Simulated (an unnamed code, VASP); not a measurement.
## Ge in VASP and in the unnamed code

```
Ge
1.0
     0.00000    2.88048   -2.88048
    -2.88048    0.00000    2.88048
     5.76095    5.76095    5.76095
Ge
6
Cartesian
  -0.7201 2.1604 2.1604
  2.1604 5.0408 2.1604
  5.0408 5.0408 5.0408
  0.7201 0.7201 0.7201
  0.7201 3.6006 3.6006
  3.6006 6.4811 3.6006
```

Alike in both runs: task single point; functional PBE; k mesh 9 × 9 × 3; occupations fermi-dirac, width 0.02 eV; no spin polarisation.

|  | VASP | unnamed code |
| --- | --- | --- |
| version | VASP 6.6.1 | unnamed code |
| potentials or method | VASP PAW PBE potentials, release 64 (Ge_d) | PAW with the unnamed code's default frozen-core files, scalar-relativistic |
| plane-wave cutoff (eV) | 520 | 420 |
| valence electrons in the cell | 84 | 84 |

```tsv
	VASP	unnamed code	unnamed code less VASP
pressure (GPa)	0.0	0.0	+0.04
```

How long it took:

|  | VASP | unnamed code |
| --- | --- | --- |
| wall time | not given | 3.5 s |
| run on | 1 core | 2 threads |
| processor | Intel Xeon 8259CL | Intel Xeon 6975P-C (Granite Rapids) |
| launch command | `mpirun -np 1 vasp_std > vasp.out` | `dft run input.yaml --threads 2 --pin off --max-ram 4096MiB --backend cpu --events-out ev --progress --plain --runs-dir out` |

Each time is that of a single run on a shared host, so it is rough. A run may also have computed things that aren't shown. The unnamed code was a development build.
